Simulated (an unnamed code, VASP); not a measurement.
**Al2O3 in VASP and in the unnamed code**

File INCAR:

```
SYSTEM = Al2O3
PREC = Accurate
ENCUT = 600
EDIFF = 1E-6
ISMEAR = 0
SIGMA = 0.05
LREAL = .False.
LASPH = .True.
NELM = 120
ALGO = Normal
ISIF = 2
LWAVE = .False.
LCHARG = .False.
GGA = PS
NBANDS = 20
GGA_COMPAT = .False.
```

KPOINTS

```
Automatic mesh
0
Gamma
  9 9 9
  0 0 0
```

POSCAR

```
Al2O3
1.0
    1.5503745204      0.8951091467      5.4613492854
   -1.5503745204      0.8951091467      5.4613492854
    0.0000000000     -1.7902182934      5.4613492854
Al O
2 3
Direct
    0.8010329419      0.8010329419      0.8010329419
    0.3067220637      0.3067220637      0.3067220637
    0.9717869623      0.9717869623      0.9717869623
    0.4178883852      0.4178883852      0.4178883852
    0.1935353343      0.1935353343      0.1935353343
```

Input for the unnamed code:

```yaml
crystal:
  lattice:
    - [1.5503745204, 0.8951091467, 5.4613492854]
    - [-1.5503745204, 0.8951091467, 5.4613492854]
    - [0.0, -1.7902182934, 5.4613492854]
  atoms:
    - { symbol: Al, position: [0.8010329419, 0.8010329419, 0.8010329419] }
    - { symbol: Al, position: [0.3067220637, 0.3067220637, 0.3067220637] }
    - { symbol: O, position: [0.9717869623, 0.9717869623, 0.9717869623] }
    - { symbol: O, position: [0.4178883852, 0.4178883852, 0.4178883852] }
    - { symbol: O, position: [0.1935353343, 0.1935353343, 0.1935353343] }
basis:
  ecutwfc: 520.0
kpoints:
  mp_grid: { grid: [9, 9, 9] }
hamiltonian:
  xc: pbesol
  pseudopotentials: { kind: paw, paw: { folder: soft_1 } }
scf:
  occupations: { method: gaussian, width: 0.05 }
output:
  forces: true
  stress: true
  eigenvalues: true
```

Alike in both runs: task single point; functional PBEsol; k mesh 9 × 9 × 9; occupations gaussian, width 0.05 eV; no spin polarisation.

|  | VASP | unnamed code |
| --- | --- | --- |
| version | VASP 6.6.1 | unnamed code |
| potentials or method | VASP PAW PBE potentials, release 64 (Al, O), cutoff 600 eV | scalar-relativistic, plane waves, PAW |
| valence electrons in the cell | 24 | 24 |

VASP gave:

| Property | Result |
| --- | --- |
| gap on the k mesh at the Fermi level (eV) | 3.58 |
| least direct gap on the mesh (eV) | 3.58 |
| pressure (GPa) | -0.5 |
| traceless stress, the component that is largest in VASP (GPa) | 18.84 |
| rms of the force components (eV/Å) | 0.730 |

**Question.** What did the unnamed code give for the same quantities?

**Answer.** gap on the k mesh at the Fermi level (eV): 3.58; least direct gap on the mesh (eV): 3.58; pressure (GPa): -0.4; traceless stress, the component that is largest in VASP (GPa): 18.72; rms of the force components (eV/Å): 0.727.

VASP's potentials were made for PBE, not for PBEsol, and the unnamed code warns of the same on its side. Atom by atom the forces differ by 0.006 eV/Å (rms over components). With one functional, cell and mesh, what is left measures potentials, basis and numerics.

Cost of the runs:

- unnamed code: 3.7 s of wall time on 1 thread of an Intel Xeon 6975P-C (Granite Rapids), started by `dft run input.yaml --threads 1 --pin off --max-ram 2048MiB --backend cpu --events-out ev --progress --plain --runs-dir out`.

Each time is that of a single run on a shared host, so it is rough. A time includes anything else that the run computed. The unnamed code was a development build.
